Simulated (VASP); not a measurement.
Input of a VASP 6.6.1 run:

File POSCAR:

```
SnO2
1.0
    4.3489726635      0.0000000000      0.0000000000
    0.0000000000      4.3489726635      0.0000000000
    0.0000000000      0.0000000000      3.0674279789
Sn O
2 4
Direct
    0.0000000000      0.0000000000      0.0000000000
    0.5000000000      0.5000000000      0.5000000000
    0.3055562469      0.3055562469      0.0000000000
    0.6944437531      0.6944437531      0.0000000000
    0.8055562469      0.1944437531      0.5000000000
    0.1944437531      0.8055562469      0.5000000000
```

File INCAR.step1:

```
SYSTEM = SnO2
  PREC = Accurate
  ENCUT = 520
  ISMEAR = -1
  SIGMA = 0.05
  LREAL = .False.
  LASPH = .True.
  NELM = 60
  NBANDS = 35
  GGA = PE
  ALGO = Normal
  EDIFF = 1E-4
  LWAVE = .True.
  LCHARG = .False.
```

INCAR.step2

```
SYSTEM = SnO2
  PREC = Accurate
  ENCUT = 520
  EDIFF = 1E-6
  ISMEAR = -1
  SIGMA = 0.05
  LREAL = .False.
  LASPH = .True.
  NELM = 60
  ALGO = Normal
  ISIF = 2
  LWAVE = .False.
  LCHARG = .False.
  METAGGA = R2SCAN
  LMIXTAU = .True.
  NBANDS = 35
  ISTART = 1
```

The input KPOINTS:

```
regular mesh
0
Gamma
  7 7 10
  0 0 0
```

Potentials or basis: VASP PAW PBE potentials, release 64 (Sn_d, O).

Launch:

```bash
$ cat potpaw_PBE.64/Sn_d/POTCAR potpaw_PBE.64/O/POTCAR > POTCAR
$ cp INCAR.step1 INCAR
$ mpirun -np 1 vasp_std > vasp.out
$ cp INCAR.step2 INCAR
$ mpirun -np 1 vasp_std > vasp.out
```

Task: Predict the largest force.

Result: 0.018 eV/Å.

Task: What does it give for the band gap on the k mesh?

Result: 4.69 eV.

Stress tensor (GPa, compression positive):
```
79.95  0.00  0.00
 0.00 79.95  0.00
 0.00  0.00 80.72
```

Caveat: the cell stands under pressure; the PAW data sets were made with another functional, which shifts forces and pressure a little; spin-orbit coupling is left out, which moves the levels of the heavy elements. A k mesh can miss the band edges.

Time and hardware: the r2SCAN single point behind this (6 atoms in its input) took 1.9 min of wall time on one MPI rank of Intel Xeon 6975P-C (Granite Rapids). The host was shared with other jobs, which can slow a run.
